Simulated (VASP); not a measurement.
Crystal: BeSe.

```
CELL_PARAMETERS angstrom
0.00000 2.53500 2.53500
2.53500 0.00000 2.53500
2.53500 2.53500 0.00000
ATOMIC_POSITIONS crystal
Be 0.00000 0.00000 0.00000
Se 0.75000 0.75000 0.75000
```

| Quantity | Value |
| --- | --- |
| Program | VASP 6.6.1 |
| Task | relaxation of cell and atoms |
| Functional | r2SCAN |
| Dispersion | rVV10 |
| Potentials or basis | VASP PAW PBE potentials, release 64 (Be, Se) |
| Cutoff | 660 eV |
| k mesh | 6 × 6 × 6 |
| Occupations | gaussian, width 0.05 eV |
| Spin | no spin polarisation |

At the start: pressure 4.6 GPa; volume 16.29 Å³/atom.

Question: How do energy, volume and symmetry change on relaxing?

Answer: Over 3 steps the energy falls by 11.7 meV/atom and the volume is 17.14 Å³/atom (+5.2 %); space group F-43m (No. 216, to 0.1 Å) before and after.

The path:
| step | energy change (eV) | largest force (eV/Å) | pressure (GPa) | volume (Å³) |
| --- | --- | --- | --- | --- |
| 1 | 0.0000 | 0.0000 | 4.58 | 32.58 |
| 2 | -0.0212 | 0.0000 | -1.25 | 34.82 |
| 3 | -0.0233 | 0.0000 | 0.01 | 34.28 |

Final structure:
```
Be Se
1.0
     0.00000    2.57826    2.57826
     2.57826    0.00000    2.57826
     2.57826    2.57826    0.00000
Be Se
1 1
Direct
  0.00000 0.00000 0.00000
  0.75000 0.75000 0.75000
```

Caveat: the PAW data sets were made with another functional, which shifts forces and pressure a little.

Cost: the VASP run behind this (2 atoms in its input) took 7.3 min of wall time on one MPI rank of Intel Xeon 8259CL. Command: `mpirun -np 1 vasp_std > vasp.out`. The host was shared, so the time is rough.
